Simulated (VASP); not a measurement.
# ZnO (Cmc2_1) in VASP: a series of runs

The runs below take ZnO through single point, with PBE.

Program: VASP 6.6.1. These are calculated values, not measurements. Logs are shortened: lines on timing, memory, paths and dates and some standing lists are left out, and cuts for length are marked.

**1. The cell of the first run**

The structure is orthorhombic, space group Cmc2_1 (No. 36). Conventional cell: a = 3.292 Å, b = 5.684 Å, c = 5.271 Å, α = 90.00°, β = 90.00°, γ = 90.00°. Zn (site symmetry m) has 4 O at 1.99 to 2.01 Å within 2.6 Å. Within 2.6 Å of O (site symmetry m) lie 4 Zn at 1.99 to 2.01 Å.

**2. Single point, PBE**

INCAR

```
ALGO     = Normal         # electronic algorithm
EDIFF    = 1E-6           # SCF threshold, eV
ENCUT    = 600            # plane-wave cutoff, eV
GGA      = PE             # functional
GGA_COMPAT= False        
ISIF     = 2              # what is computed and relaxed
ISMEAR   = 0              # smearing method
LASPH    = True           # aspherical terms in the spheres
LCHARG   = False          # write CHGCAR
LREAL    = False          # projectors in reciprocal space
LWAVE    = False          # write WAVECAR
NBANDS   = 46             # bands
NELM     = 120            # most SCF steps
PREC     = Accurate       # precision mode
SIGMA    = 0.1            # smearing width, eV
```

KPOINTS

```
k-points
0
Gamma
  6 4 4
```

POSCAR

```
ZnO
1.0
    3.2919766876      0.0000000000      0.0000000000
    0.0000000000      5.2713967538      0.0000000000
    0.0000000000      0.0000000000      5.6844585967
Zn O
4 4
Direct
    0.5000000000      0.0000000000      0.0000000000
    1.0000000000      0.5000000000      0.1666653000
    1.0000000000      0.0000000000      0.4999960000
    0.5000000000      0.5000000000      0.6666614000
    0.5000000000      0.6230000000      0.0000000000
    1.0000000000      0.1230000000      0.1666653000
    1.0000000000      0.6230000000      0.4999960000
    0.5000000000      0.1230000000      0.6666614000
```

Potentials or basis: VASP PAW PBE potentials, release 64 (Zn, O).

Launch:

```
> cat potpaw_PBE.64/Zn/POTCAR potpaw_PBE.64/O/POTCAR > POTCAR
> mpirun -np 1 vasp_std > vasp.out
```

OUTCAR:

```text
EDIFF = 1E-6
   ENCUT = 600
   GGA = PE
   ISIF = 2
   ISMEAR = 0
   LASPH = True
   LREAL = False
   NELM = 120
   PREC = Accurate

 ion  position               nearest neighbor table
   1  0.500  0.000  0.000-   5 1.99   8 2.00   6 2.01   6 2.01
   2  0.000  0.500  0.167-   6 1.99   7 2.00   5 2.01   5 2.01
   3  0.000  0.000  0.500-   7 1.99   6 2.00   8 2.01   8 2.01
   4  0.500  0.500  0.667-   8 1.99   5 2.00   7 2.01   7 2.01
   5  0.500  0.623  0.000-   1 1.99   4 2.00   2 2.01   2 2.01
   6  0.000  0.123  0.167-   2 1.99   3 2.00   1 2.01   1 2.01
   7  0.000  0.623  0.500-   3 1.99   2 2.00   4 2.01   4 2.01
   8  0.500  0.123  0.667-   4 1.99   1 2.00   3 2.01   3 2.01

  LATTYP: Found a simple orthorhombic cell.
 ALAT       =     3.2919766876
 B/A-ratio  =     1.6012861736
 C/A-ratio  =     1.7267614981

  Lattice vectors:

 A1 = (   3.2919766876,   0.0000000000,   0.0000000000)
 A2 = (   0.0000000000,   5.2713967538,   0.0000000000)
 A3 = (   0.0000000000,   0.0000000000,   5.6844585967)

Analysis of symmetry for initial positions (statically):
=====================================================================
 Subroutine PRICEL returns following result:

  LATTYP: Found a simple monoclinic cell.
 ALAT       =     3.2844201559
 B/A-ratio  =     1.6049702850
 C/A-ratio  =     1.0000119817
 COS(beta)  =    -0.4977026515

  Lattice vectors:

 A1 = (   1.6459883438,   0.0000000000,  -2.8422065605)
 A2 = (   0.0000000000,   5.2713967538,   0.0000000000)
 A3 = (   1.6459883438,   0.0000000000,   2.8422520362)

   2 primitive cells build up your supercell.

 Routine SETGRP: Setting up the symmetry group for a
 simple orthorhombic supercell.

 Subroutine GETGRP returns: Found  4 space group operations
 (whereof  2 operations were pure point group operations)
 out of a pool of  8 trial point group operations.

The static configuration has the point symmetry C_1h.
 The point group associated with its full space group is C_2v.

Analysis of symmetry for dynamics (positions and initial velocities):
=====================================================================
 Subroutine PRICEL returns following result:

  LATTYP: Found a simple monoclinic cell.
 ALAT       =     3.2844201559
 B/A-ratio  =     1.6049702850
 C/A-ratio  =     1.0000119817
 COS(beta)  =    -0.4977026515

  Lattice vectors:

 A1 = (   1.6459883438,   0.0000000000,  -2.8422065605)
 A2 = (   0.0000000000,   5.2713967538,   0.0000000000)
 A3 = (   1.6459883438,   0.0000000000,   2.8422520362)

   2 primitive cells build up your supercell.

 Routine SETGRP: Setting up the symmetry group for a
 simple orthorhombic supercell.

 Subroutine GETGRP returns: Found  4 space group operations
 (whereof  2 operations were pure point group operations)
 out of a pool of  8 trial point group operations.

The dynamic configuration has the point symmetry C_1h.
 The point group associated with its full space group is C_2v.

 Subroutine INISYM returns: Found  4 space group operations
 (whereof  2 operations are pure point group operations),
 and found     2 'primitive' translations

----------------------------------------------------------------------------------------

                                     Primitive cell

  volume of cell :      49.3221

  direct lattice vectors                    reciprocal lattice vectors
     1.645988344  0.000000000 -2.842206561     0.303771288  0.000000000 -0.175918248
     0.000000000  5.271396754  0.000000000     0.000000000  0.189703042  0.000000000
     1.645988344  0.000000000  2.842252036     0.303766428  0.000000000  0.175918248

  length of vectors
     3.284420156  5.271396754  3.284459509     0.351033084  0.189703042  0.351028878

  position of ions in fractional coordinates (direct lattice)
     0.500004000  0.000000000  0.499996000
     0.833342600  0.500000000  0.166657400
     0.500004000  0.623000000  0.499996000
     0.833342600  0.123000000  0.166657400

  ion indices of the primitive-cell ions
   primitive index   ion index
                 1           1
                 2           4
                 3           5
                 4           8

----------------------------------------------------------------------------------------

 KPOINTS: k-points

Automatic generation of k-mesh.
 Grid dimensions read from file:
 generate k-points for:    6    4    4

 Generating k-lattice:

  Cartesian coordinates                     Fractional coordinates (reciprocal lattice)
     0.050628143  0.000000000  0.000000000     0.166666667  0.000000000  0.000000000
     0.000000000  0.047425761  0.000000000     0.000000000  0.250000000  0.000000000
     0.000000000  0.000000000  0.043979562     0.000000000  0.000000000  0.250000000

  Length of vectors
     0.050628143  0.047425761  0.043979562

  Shift w.r.t. Gamma in fractional coordinates (k-lattice)
     0.000000000  0.000000000  0.000000000

 Subroutine IBZKPT returns following result:
 ===========================================

 Found     36 irreducible k-points:

 Following reciprocal coordinates:
            Coordinates               Weight
  0.000000  0.000000  0.000000      1.000000
  0.166667  0.000000  0.000000      2.000000
  0.333333  0.000000  0.000000      2.000000
  0.500000  0.000000  0.000000      1.000000
  0.000000  0.250000  0.000000      2.000000
  0.166667  0.250000  0.000000      4.000000
[... 16 lines left out ...]
  0.333333  0.500000  0.250000      4.000000
  0.500000  0.500000  0.250000      2.000000
 [... further k-points ...]
   k-points           NKPTS =     36   k-points in BZ     NKDIM =     36   number of bands    NBANDS=     46
   number of dos      NEDOS =    301   number of ions     NIONS =      8
   total plane-waves  NPLWV =  56448
   dimension x,y,z NGX =    28 NGY =   42 NGZ =   48
   dimension x,y,z NGXF=    56 NGYF=   84 NGZF=   96
   ions per type =               4   4
   NGX,Y,Z   is equivalent  to a cutoff of  14.14, 13.25, 14.04 a.u.
   NGXF,Y,Z  is equivalent  to a cutoff of  28.28, 26.49, 28.08 a.u.
 SYSTEM =  unknown system
   PREC   = accura    normal or accurate (medium, high low for compatibility)
   ISTART =      0    job   : 0-new  1-cont  2-samecut
   ICHARG =      2    charge: 1-file 2-atom 10-const
   ISPIN  =      1    spin polarized calculation?
   LNONCOLLINEAR =      F non collinear calculations
   LSORBIT =      F    spin-orbit coupling
   LASPH  =      T    aspherical Exc in radial PAW
   ENCUT  =  600.0 eV  44.10 Ry    6.64 a.u.   6.57 10.53 11.35*2*pi/ulx,y,z
   NELM   =    120;   NELMIN=  2; NELMDL= -5     # of ELM steps
   EDIFF  = 0.1E-05   stopping-criterion for ELM
   LREAL  =      F    real-space projection
   EDIFFG = 0.1E-04   stopping-criterion for IOM
   NSW    =      0    number of steps for IOM
   IBRION =     -1    ionic relax: 0-MD 1-quasi-New 2-CG
   NFREE  =      0    steps in history (QN), initial steepest desc. (CG)
   ISIF   =      2    stress and relaxation
   ISYM   =      2    0-nonsym 1-usesym 2-fastsym
   POTIM  = 0.5000    time-step for ionic-motion
   TEBEG  =    0.0;   TEEND  =   0.0 temperature during run
   PSTRESS=    0.0 pullay stress
   NELECT =      72.0000    total number of electrons
   NUPDOWN=      -1.0000    fix difference up-down
   EMIN   =  10.00;   EMAX   =-10.00  energy-range for DOS
   EFERMI =   0.00;   METHOD = LEGACY
   ISMEAR =     0;   SIGMA  =   0.10  broadening in eV -4-tet -1-fermi 0-gaus
   EFERMI_NEDOS =   21; number of points for ismear=-14 and -15
   IALGO  =     38    algorithm
   IMIX   =      4    mixing-type and parameters
     AMIX     =   0.40;   BMIX     =  1.00
     AMIX_MAG =   1.60;   BMIX_MAG =  1.00
  volume/ion in A,a.u.               =      12.33        83.21
  Fermi-wavevector in a.u.,A,eV,Ry     =   1.473992  2.785441 29.560733  2.172653
  Thomas-Fermi vector in A             =   2.588818
   LORBIT       =      0    0 simple, 1 ext, 2 COOP (PROOUT), +10 PAW based schemes
   GGA     = PE    functional components
   LHFCALC =     F    Hartree Fock is set to
   AEXX    =    0.0000 exact exchange contribution
   IVDW    =     0    specifies the selected vdW correction
   LEPSILON=     F    determine dielectric tensor
   LRPA    =     F    only Hartree local field effects (RPA)
 non-spin polarized calculation
 Gauss-broadening in eV      SIGMA  =   0.10
  energy-cutoff  :      600.00
  volume of cell :       98.64
 maximum number of plane-waves:      3330
 NGX is ok and might be reduce to    28
   NGX = 13   NGY = 21   NGZ = 23

 number of electron      72.0000102 magnetization

 Free energy of the ion-electron system (eV)
  ---------------------------------------------------
  ext. energy  EPLUGINS =         0.00000000
  ---------------------------------------------------
  free energy    TOTEN  =       -35.72136864 eV

  energy without entropy =      -35.72136864  energy(sigma->0) =      -35.72136864

 E-fermi :   1.2561     XC(G=0): -10.7224

 val. band max:        0.8872237146   @ k =   0.0000   0.0000   0.0000
 cond. band min:       1.6195013294   @ k =   0.0000   0.0000   0.0000
 fundamental gap:      0.7322776147
 Fermi energy:         1.2561388837

 k-point     1 :       0.0000    0.0000    0.0000
  band No.  band energies     occupation
      1     -16.9239      2.00000
      2     -16.2886      2.00000
      3     -16.2458      2.00000
      4     -16.0826      2.00000
      5      -4.8322      2.00000
      6      -4.6320      2.00000
[... 38 lines left out ...]
     45      13.1885      0.00000
     46      13.5494      0.00000

 k-point     2 :       0.1667    0.0000    0.0000
  band No.  band energies     occupation
      1     -16.8211      2.00000
      2     -16.2398      2.00000
      3     -16.2024      2.00000
      4     -16.0878      2.00000
      5      -4.7382      2.00000
      6      -4.7247      2.00000
[... 38 lines left out ...]
     45      11.9410      0.00000
     46      12.4923      0.00000

 k-point     3 :       0.3333    0.0000    0.0000
  band No.  band energies     occupation
      1     -16.5688      2.00000
      2     -16.1397      2.00000
      3     -16.1378      2.00000
      4     -16.1159      2.00000
      5      -4.7917      2.00000
      6      -4.6828      2.00000
[... 1018 lines left out ...]
     45      10.5343      0.00000
     46      10.5343      0.00000

 k-point    24 :       0.5000    0.5000    0.2500
  band No.  band energies     occupation
      1     -16.1820      2.00000
      2     -16.1820      2.00000
      3     -16.1813      2.00000
      4     -16.1813      2.00000
      5      -4.9145      2.00000
      6      -4.9145      2.00000
[... 38 lines left out ...]
     45      11.3838      0.00000
     46      11.3839      0.00000

 [... further k-points ...]
[... 5 lines left out ...]
  --------------------------------------------------------------------------------------
  -------------------------------------------------------------------------------------
  Total       -0.2005828      1.3025766      0.0875485      0.0000000      0.0000000      0.0000000
  in kB       -3.2578623     21.1564249      1.4219605      0.0000000      0.0000000      0.0000000
  external PRESSURE =       6.4401744 kB  Pullay stress =       0.0000000 kB

 VOLUME and BASIS-vectors are now :
 -----------------------------------------------------------------------------
  energy-cutoff  :      600.00
  volume of cell :       98.64
      direct lattice vectors                 reciprocal lattice vectors
     3.291976688  0.000000000  0.000000000     0.303768858  0.000000000  0.000000000
     0.000000000  5.271396754  0.000000000     0.000000000  0.189703042  0.000000000
     0.000000000  0.000000000  5.684458597     0.000000000  0.000000000  0.175918248

 POSITION                                       TOTAL-FORCE (eV/Angst)
 -----------------------------------------------------------------------------------
      1.64599      0.00000      0.00000         0.000000      0.120827      0.017708
      0.00000      2.63570      0.94740        -0.000000      0.120827     -0.017708
      0.00000      0.00000      2.84221        -0.000000      0.120827      0.017708
      1.64599      2.63570      3.78961        -0.000000      0.120827     -0.017708
      1.64599      3.28408      0.00000        -0.000000     -0.120827      0.021105
      0.00000      0.64838      0.94740        -0.000000     -0.120827     -0.021105
      0.00000      3.28408      2.84221        -0.000000     -0.120827      0.021105
      1.64599      0.64838      3.78961         0.000000     -0.120827     -0.021105
 -----------------------------------------------------------------------------------
    total drift:                                0.000000      0.000050     -0.000690

  FREE ENERGIE OF THE ION-ELECTRON SYSTEM (eV)
  ---------------------------------------------------
  free  energy   TOTEN  =       -35.7213686376 eV

  energy  without entropy=      -35.7213686354  energy(sigma->0) =      -35.72136864
```

Run time: 4.4 min. Hardware: 1 thread of Oxide Virtual Turin-like, shared host; peak memory 0.27 GiB.

What came out:

- Free energy: -35.7214 eV
- Pressure: 0.6 GPa
- Largest force: 0.123 eV/Å
- Band gap on the k mesh: 0.73 eV

Forces on the atoms (eV/Å):
```
Zn   0.000  0.121  0.018
Zn   0.000  0.121 -0.018
Zn   0.000  0.121  0.018
Zn   0.000  0.121 -0.018
O    0.000 -0.121  0.021
O    0.000 -0.121 -0.021
O    0.000 -0.121  0.021
O    0.000 -0.121 -0.021
```

Levels at points of the mesh, in eV from the valence-band top:
```
           k point  band 32  band 33  band 34  band 35  band 36  band 37  band 38  band 39  band 40  band 41
(0.00, 0.00, 0.00)    -0.78    -0.77    -0.06    -0.01     0.00     0.73     5.09     5.61     6.81     7.56
(0.50, 0.00, 0.00)    -2.58    -1.21    -1.21    -1.18    -1.18     5.72     5.72     7.59     7.59     8.35
(0.00, 0.50, 0.00)    -1.30    -0.39    -0.39    -0.39    -0.39     3.37     3.37     5.64     5.64     8.23
(0.50, 0.50, 0.00)    -2.09    -1.21    -1.21    -1.21    -1.21     6.36     6.36     6.36     6.36     8.61
(0.00, 0.00, 0.50)    -1.46    -0.47    -0.47    -0.37    -0.37     3.18     3.18     6.84     6.84     8.10
(0.50, 0.00, 0.50)    -2.16    -1.23    -1.23    -0.76    -0.76     5.62     5.62     6.81     6.81     7.55
(0.00, 0.50, 0.50)    -1.25    -0.90    -0.90    -0.90    -0.90     4.68     4.68     4.68     4.68     9.30
(0.50, 0.50, 0.50)    -1.42    -1.30    -1.30    -1.30    -1.30     5.65     5.65     5.65     5.65     8.21
```

Caveat: semilocal functionals underestimate gaps, and a narrow one can read as zero.

(Continued in part 2 of 2.)
